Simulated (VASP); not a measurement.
# Fe (Pm-3m) in VASP: relaxation of cell and atoms with r2SCAN

Aim: the relaxation of cell and atoms of Fe with r2SCAN.

Program: VASP 6.6.1. These are calculated values, not measurements. Logs are shortened: lines on timing, memory, paths and dates and some standing lists are left out, and cuts for length are marked.

### Step 1. The cell of the first run

The structure is cubic, space group Pm-3m (No. 221). Conventional cell: a = 2.982 Å, b = 2.982 Å, c = 2.982 Å, α = 90.00°, β = 90.00°, γ = 90.00°. Within 3.9 Å of Fe (site symmetry m-3m) lie 6 Fe at 2.98 Å.

This isn't the form of Fe at room conditions, which is bcc.

### Step 2. Relaxation of cell and atoms, r2SCAN, collinear spin, ferromagnetic start

Contents of POSCAR:

```
Fe
1.0
    2.9816465685      0.0000000000      0.0000000000
    0.0000000000      2.9816465685      0.0000000000
    0.0000000000      0.0000000000      2.9816465685
Fe
1
Direct
    0.0000000000      0.0000000000      0.0000000000
```

Contents of INCAR.step1:

```
  PREC = Accurate
  ENCUT = 660
  ISMEAR = 0
  SIGMA = 0.1
  LREAL = F
  LASPH = T
  NELM = 200
  ISPIN = 2
  MAGMOM = 3.64
  LMAXMIX = 4
  GGA = PE
  ALGO = Normal
  EDIFF = 1E-5
  LWAVE = T
  LCHARG = F
  GGA_COMPAT = F
  IBRION = 2
  ISIF = 3
  EDIFFG = -0.005
  NELMIN = 4
  NSW = 100
```

Contents of INCAR.step2:

```
  PREC = Accurate
  ENCUT = 660
  EDIFF = 1E-7
  ISMEAR = 0
  SIGMA = 0.1
  LREAL = F
  LASPH = T
  NELM = 200
  ALGO = Normal
  ISIF = 3
  LWAVE = F
  LCHARG = F
  ISPIN = 2
  MAGMOM = 3.64
  LORBIT = 11
  LMAXMIX = 4
  METAGGA = R2SCAN
  LMIXTAU = T
  IBRION = 2
  NSW = 80
  EDIFFG = -0.05
  ISTART = 1
  GGA_COMPAT = F
  NELMIN = 4
```

Contents of KPOINTS:

```
regular mesh
0
Gamma
  6 6 6
```

Potentials or basis: VASP PAW PBE potentials, release 64 (Fe).

Launch:

```
$ cat potpaw_PBE.64/Fe/POTCAR > POTCAR
$ cp INCAR.step1 INCAR
$ mpirun -np 1 vasp_std > vasp.out
$ cp INCAR.step2 INCAR
$ mpirun -np 1 vasp_std > vasp.out
```

OUTCAR:

```text
PREC = Accurate
   ENCUT = 660
   EDIFF = 1E-7
   ISMEAR = 0
   LREAL = F
   LASPH = T
   NELM = 200
   ISIF = 3
   ISPIN = 2
   LORBIT = 11
   METAGGA = R2SCAN
   IBRION = 2
   NSW = 80
   EDIFFG = -0.05
   ISTART = 1
   NELMIN = 4

 ion  position               nearest neighbor table
   1  0.000  0.000  0.000-

  LATTYP: Found a simple cubic cell.
 ALAT       =     2.9816465685

  Lattice vectors:

 A1 = (   2.9816465685,   0.0000000000,   0.0000000000)
 A2 = (   0.0000000000,   2.9816465685,   0.0000000000)
 A3 = (   0.0000000000,   0.0000000000,   2.9816465685)

Analysis of symmetry for initial positions (statically):
=====================================================================
 Subroutine PRICEL returns:
 Original cell was already a primitive cell.

 Routine SETGRP: Setting up the symmetry group for a
 simple cubic supercell.

 Subroutine GETGRP returns: Found 48 space group operations
 (whereof 48 operations were pure point group operations)
 out of a pool of 48 trial point group operations.

The static configuration has the point symmetry O_h .

Analysis of symmetry for dynamics (positions and initial velocities):
=====================================================================
 Subroutine PRICEL returns:
 Original cell was already a primitive cell.

 Routine SETGRP: Setting up the symmetry group for a
 simple cubic supercell.

 Subroutine GETGRP returns: Found 48 space group operations
 (whereof 48 operations were pure point group operations)
 out of a pool of 48 trial point group operations.

The dynamic configuration has the point symmetry O_h .

Analysis of structural, dynamic, and magnetic symmetry:
=====================================================================
 Subroutine PRICEL returns:
 Original cell was already a primitive cell.

 Routine SETGRP: Setting up the symmetry group for a
 simple cubic supercell.

 Subroutine GETGRP returns: Found 48 space group operations
 (whereof 48 operations were pure point group operations)
 out of a pool of 48 trial point group operations.

The overall configuration has the point symmetry O_h .

 Subroutine INISYM returns: Found 48 space group operations
 (whereof 48 operations are pure point group operations),
 and found     1 'primitive' translations

----------------------------------------------------------------------------------------

                                     Primitive cell

  volume of cell :      26.5075

  direct lattice vectors                    reciprocal lattice vectors
     2.981646568  0.000000000  0.000000000     0.335385156  0.000000000  0.000000000
     0.000000000  2.981646568  0.000000000     0.000000000  0.335385156  0.000000000
     0.000000000  0.000000000  2.981646568     0.000000000  0.000000000  0.335385156

  length of vectors
     2.981646568  2.981646568  2.981646568     0.335385156  0.335385156  0.335385156

  position of ions in fractional coordinates (direct lattice)
     0.000000000  0.000000000  0.000000000

  ion indices of the primitive-cell ions
   primitive index   ion index
                 1           1

----------------------------------------------------------------------------------------

 KPOINTS: regular mesh

Automatic generation of k-mesh.
 Grid dimensions read from file:
 generate k-points for:    6    6    6

 Generating k-lattice:

  Cartesian coordinates                     Fractional coordinates (reciprocal lattice)
     0.055897526  0.000000000  0.000000000     0.166666667  0.000000000  0.000000000
     0.000000000  0.055897526  0.000000000     0.000000000  0.166666667  0.000000000
     0.000000000  0.000000000  0.055897526     0.000000000  0.000000000  0.166666667

  Length of vectors
     0.055897526  0.055897526  0.055897526

  Shift w.r.t. Gamma in fractional coordinates (k-lattice)
     0.000000000  0.000000000  0.000000000

 Subroutine IBZKPT returns following result:
 ===========================================

 Found     20 irreducible k-points:

 Following reciprocal coordinates:
            Coordinates               Weight
  0.000000  0.000000  0.000000      1.000000
  0.166667  0.000000  0.000000      6.000000
  0.333333  0.000000  0.000000      6.000000
  0.500000  0.000000  0.000000      3.000000
  0.166667  0.166667  0.000000     12.000000
  0.333333  0.166667  0.000000     24.000000
[... 12 lines left out ...]
  0.500000  0.500000  0.333333      6.000000
  0.500000  0.500000  0.500000      1.000000
   k-points           NKPTS =     20   k-points in BZ     NKDIM =     20   number of bands    NBANDS=     10
   number of dos      NEDOS =    301   number of ions     NIONS =      1
   total plane-waves  NPLWV =  21952
   dimension x,y,z NGX =    28 NGY =   28 NGZ =   28
   dimension x,y,z NGXF=    56 NGYF=   56 NGZF=   56
   ions per type =               1
   NGX,Y,Z   is equivalent  to a cutoff of  15.61, 15.61, 15.61 a.u.
   NGXF,Y,Z  is equivalent  to a cutoff of  31.22, 31.22, 31.22 a.u.
 SYSTEM =  unknown system
   PREC   = accura    normal or accurate (medium, high low for compatibility)
   ISTART =      1    job   : 0-new  1-cont  2-samecut
   ICHARG =      0    charge: 1-file 2-atom 10-const
   ISPIN  =      2    spin polarized calculation?
   LNONCOLLINEAR =      F non collinear calculations
   LSORBIT =      F    spin-orbit coupling
   LASPH  =      T    aspherical Exc in radial PAW
   ENCUT  =  660.0 eV  48.51 Ry    6.96 a.u.   6.25  6.25  6.25*2*pi/ulx,y,z
   NELM   =    200;   NELMIN=  4; NELMDL=  0     # of ELM steps
   EDIFF  = 0.1E-06   stopping-criterion for ELM
   LREAL  =      F    real-space projection
   EDIFFG = -.5E-01   stopping-criterion for IOM
   NSW    =     80    number of steps for IOM
   IBRION =      2    ionic relax: 0-MD 1-quasi-New 2-CG
   NFREE  =      1    steps in history (QN), initial steepest desc. (CG)
   ISIF   =      3    stress and relaxation
   ISYM   =      2    0-nonsym 1-usesym 2-fastsym
   POTIM  = 0.5000    time-step for ionic-motion
   TEBEG  =    0.0;   TEEND  =   0.0 temperature during run
   PSTRESS=    0.0 pullay stress
   NELECT =       8.0000    total number of electrons
   NUPDOWN=      -1.0000    fix difference up-down
   EMIN   =  10.00;   EMAX   =-10.00  energy-range for DOS
   EFERMI =   0.00;   METHOD = LEGACY
   ISMEAR =     0;   SIGMA  =   0.10  broadening in eV -4-tet -1-fermi 0-gaus
   EFERMI_NEDOS =   21; number of points for ismear=-14 and -15
   IALGO  =     38    algorithm
   IMIX   =      4    mixing-type and parameters
     AMIX     =   0.40;   BMIX     =  1.00
     AMIX_MAG =   1.60;   BMIX_MAG =  1.00
  volume/ion in A,a.u.               =      26.51       178.88
  Fermi-wavevector in a.u.,A,eV,Ry     =   1.098117  2.075140 16.406738  1.205861
  Thomas-Fermi vector in A             =   2.234489
   LORBIT       =     11    0 simple, 1 ext, 2 COOP (PROOUT), +10 PAW based schemes
   METAGGA = R2SCAN    functional components
   LHFCALC =     F    Hartree Fock is set to
   AEXX    =    0.0000 exact exchange contribution
   IVDW    =     0    specifies the selected vdW correction
   LEPSILON=     F    determine dielectric tensor
   LRPA    =     F    only Hartree local field effects (RPA)
 conjugate gradient relaxation of ions
 spin polarized calculation
 Gauss-broadening in eV      SIGMA  =   0.10
  energy-cutoff  :      660.00
  volume of cell :       26.51
 maximum number of plane-waves:      1064
 NGX is ok and might be reduce to    28

--------------------------------------- Ionic step        1  -------------------------------------------

 number of electron       7.9999998 magnetization       3.1386748

 Free energy of the ion-electron system (eV)
  ---------------------------------------------------
  ext. energy  EPLUGINS =         0.00000000
  ---------------------------------------------------
  free energy    TOTEN  =       -12.32006219 eV

  energy without entropy =      -12.31198846  energy(sigma->0) =      -12.31602533

 E-fermi :   0.8520     XC(G=0):  -9.6181

 val. band max:        0.8396746186   @ k =   0.3333   0.3333   0.1667
 cond. band min:       0.8673116092   @ k =   0.5000   0.3333   0.3333
 fundamental gap:      0.0276369907
 Fermi energy:         0.8519539932

 spin component 1

 k-point     1 :       0.0000    0.0000    0.0000
  band No.  band energies     occupation
      1      -4.7376      1.00000
      2      -2.9088      1.00000
      3      -2.9088      1.00000
      4      -2.3822      1.00000
      5      -2.3822      1.00000
      6      -2.3822      1.00000
      7      12.4693      0.00000
      8      12.4694      0.00000
      9      12.4694      0.00000
     10      15.1417      0.00000
[... 1097 lines left out ...]
 POSITION                                       TOTAL-FORCE (eV/Angst)
 -----------------------------------------------------------------------------------
      0.00000      0.00000      0.00000        -0.000000     -0.000000      0.000000
 -----------------------------------------------------------------------------------
    total drift:                               -0.000000      0.000000     -0.000000

  FREE ENERGIE OF THE ION-ELECTRON SYSTEM (eV)
  ---------------------------------------------------
  free  energy   TOTEN  =       -13.4942548837 eV

  energy  without entropy=      -13.4873250607  energy(sigma->0) =      -13.49078997

--------------------------------------- Ionic step        3  -------------------------------------------

 number of electron       8.0000000 magnetization       2.8785773

 Free energy of the ion-electron system (eV)
  ---------------------------------------------------
  ext. energy  EPLUGINS =         0.00000000
  ---------------------------------------------------
  free energy    TOTEN  =       -13.65027660 eV

  energy without entropy =      -13.64752341  energy(sigma->0) =      -13.64890000

 E-fermi :   4.3883     XC(G=0): -12.8622

 val. band max:        4.3098520712   @ k =   0.5000   0.5000   0.5000
 cond. band min:       4.4484085578   @ k =   0.3333   0.3333   0.3333
 fundamental gap:      0.1385564865
 Fermi energy:         4.3883392272

 spin component 1

 k-point     1 :       0.0000    0.0000    0.0000
  band No.  band energies     occupation
      1      -3.6559      1.00000
      2      -0.1680      1.00000
      3      -0.1679      1.00000
      4       2.8409      1.00000
      5       2.8409      1.00000
      6       2.8409      1.00000
      7      23.0212      0.00000
      8      23.0212      0.00000
      9      23.0212      0.00000
     10      26.5964      0.00000
[... 530 lines left out ...]
 POSITION                                       TOTAL-FORCE (eV/Angst)
 -----------------------------------------------------------------------------------
      0.00000      0.00000      0.00000        -0.000000     -0.000000      0.000000
 -----------------------------------------------------------------------------------
    total drift:                               -0.000000     -0.000000     -0.000000

  FREE ENERGIE OF THE ION-ELECTRON SYSTEM (eV)
  ---------------------------------------------------
  free  energy   TOTEN  =       -13.6502765955 eV

  energy  without entropy=      -13.6475234139  energy(sigma->0) =      -13.64890000

 reached required accuracy - stopping structural energy minimisation

 total charge

# of ion       s       p       d       tot
------------------------------------------
    1        0.494   0.405   6.213   7.112

 magnetization (x)

# of ion       s       p       d       tot
------------------------------------------
    1        0.010  -0.018   2.917   2.909
```

It took 4.2 min on 1 thread of Intel Xeon (Emerald Rapids), shared host; peak memory 0.2 GiB.

What came out:

* Free energy: -13.6503 eV
* Relaxed volume: 13.92 Å³/atom
* Relaxed cell: a = 2.406 Å, b = 2.406 Å, c = 2.406 Å, α = 90.00°, β = 90.00°, γ = 90.00°
* Space group after relaxing (to 0.1 Å): Pm-3m (No. 221)
* Energy gained by relaxing: 1330.2 meV/atom
* Ionic steps: 3
* Pressure after relaxing: -0.4 GPa
* Net moment: 2.88 μB per cell
* Site moments: Fe +2.91 μB
* Valence electrons inside the program's atomic spheres: Fe 7.11

The path:
| step | energy change (eV) | largest force (eV/Å) | pressure (GPa) | volume (Å³) |
| --- | --- | --- | --- | --- |
| 1 | 0.0000 | 0.0000 | -18.27 | 26.51 |
| 2 | -1.1742 | 0.0000 | -14.85 | 16.52 |
| 3 | -1.3302 | 0.0000 | -0.44 | 13.92 |

Final structure:
```
Fe
1.0
     2.40566    0.00000    0.00000
     0.00000    2.40566    0.00000
     0.00000    0.00000    2.40566
Fe
1
Cartesian
  0.0000 0.0000 0.0000
```

Levels at points of the mesh, in eV from the Fermi level:
Spin up:
```csv
k point,band 3,band 4,band 5,band 6,band 7,band 8
"(0.00, 0.00, 0.00)",-4.56,-1.55,-1.55,-1.55,18.63,18.63
"(0.50, 0.00, 0.00)",-2.66,-2.66,-1.45,-1.24,3.46,25.89
"(0.50, 0.50, 0.00)",-2.44,-2.44,-0.14,4.81,4.81,10.75
"(0.50, 0.50, 0.50)",-4.59,-0.08,-0.08,11.36,11.36,11.36
```
Spin down:
```tsv
k point	band 1	band 2	band 3	band 4	band 5	band 6	band 7
(0.00, 0.00, 0.00)	-8.22	-2.19	-2.18	3.42	3.42	3.42	20.15
(0.50, 0.00, 0.00)	-3.07	-1.64	-1.56	1.97	1.97	3.54	5.90
(0.50, 0.50, 0.00)	-2.64	-1.19	2.29	2.29	3.16	5.22	5.22
(0.50, 0.50, 0.50)	-0.95	-0.95	-0.95	3.23	3.23	12.19	12.43
```

Caveat: the volume moved by over 15 % at a fixed basis, so the end points are rough; the PAW data sets were made with another functional, which shifts forces and pressure a little.
